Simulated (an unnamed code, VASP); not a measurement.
# Two plane-wave programs on SiB6

File INCAR:

```
  ALGO = Normal
  EDIFF = 1E-7
  EDIFFG = -0.01
  ENCUT = 500
  GGA = PE
  GGA_COMPAT = F
  IBRION = 2
  ISIF = 3
  ISMEAR = 0
  LASPH = T
  LCHARG = F
  LREAL = F
  LWAVE = F
  NELM = 120
  NELMIN = 4
  NSW = 100
  PREC = Accurate
  SIGMA = 0.1
```

Contents of KPOINTS:

```
k-points
0
Gamma
  10 10 10
```

Contents of POSCAR:

```
SiB6
1.0
    0.0000000000      3.4563193956      3.4563193956
    3.4563193956      0.0000000000      3.4563193956
    3.4563193956      3.4563193956      0.0000000000
Si B
1 6
Direct
    0.5000000000      0.5000000000      0.5000000000
    0.2500000000      0.2500000000      0.2500000000
    0.6628899014      0.0113302959      0.6628899014
    0.6628899014      0.6628899014      0.6628899014
    0.0113302959      0.6628899014      0.6628899014
    0.6628899014      0.6628899014      0.0113302959
    0.0000000000      0.0000000000      0.0000000000
```

Input for the unnamed code:

```yaml
crystal:
  lattice:
    - [0.0, 3.4563193956, 3.4563193956]
    - [3.4563193956, 0.0, 3.4563193956]
    - [3.4563193956, 3.4563193956, 0.0]
  atoms:
    - { symbol: Si, position: [0.5, 0.5, 0.5] }
    - { symbol: B, position: [0.25, 0.25, 0.25] }
    - { symbol: B, position: [0.6628899014, 0.0113302959, 0.6628899014] }
    - { symbol: B, position: [0.6628899014, 0.6628899014, 0.6628899014] }
    - { symbol: B, position: [0.0113302959, 0.6628899014, 0.6628899014] }
    - { symbol: B, position: [0.6628899014, 0.6628899014, 0.0113302959] }
    - { symbol: B, position: [0.0, 0.0, 0.0] }
basis:
  ecutwfc: 420
kpoints:
  mp_grid: { grid: [10, 10, 10] }
hamiltonian:
  xc: pbe
scf:
  occupations: { method: gaussian, width: 0.1 }
output:
  forces: true
  stress: true
  eigenvalues: true
  write_density: true
  write_potential: true
  elf: true
  volumetric_format: npy
relax:
  adjacent_minimum: "off"
  f_tol: 0.01
  max_steps: 80
  cell: { stress_tol: 0.05 }
```

Alike in both runs: task relaxation of cell and atoms; functional PBE; k mesh 10 × 10 × 10; occupations gaussian, width 0.1 eV; no spin polarisation.

```csv
,VASP,unnamed code
version,VASP 6.6.1,unnamed code
potentials or method,"VASP PAW PBE potentials, release 64 (Si, B)","scalar-relativistic, plane waves, PAW"
plane-wave cutoff (eV),500,420
valence electrons in the cell,22,22
```

VASP gave:

```
gap on the k mesh at the Fermi level, each at its own relaxed structure (eV)  : none
relaxed volume (Å³/atom)                                                      : 11.74
relaxed length of the cell vector where the two differ most in proportion (Å) : 4.880
```

Estimate the unnamed code's values.

gap on the k mesh at the Fermi level, each at its own relaxed structure (eV): none; relaxed volume (Å³/atom): 11.75; relaxed length of the cell vector where the two differ most in proportion (Å): 4.881.

A gap of «none» marks a metal or a gap that the smearing closes.

Noted on VASP's run: the highest band is partly filled, so the run has too few bands.

Cost of the runs:

- unnamed code: 26 s of wall time on 1 thread of an Arm Neoverse V2, started by `dft run input.yaml --threads 1 --pin off --max-ram 2560MiB --backend cpu --events-out ev --progress --plain --runs-dir out`.

Each run was timed once on a shared host, so it is rough. The unnamed code's time covers its whole relaxation, of 4 steps. The unnamed code was a development build. These times show the scale of the cost.
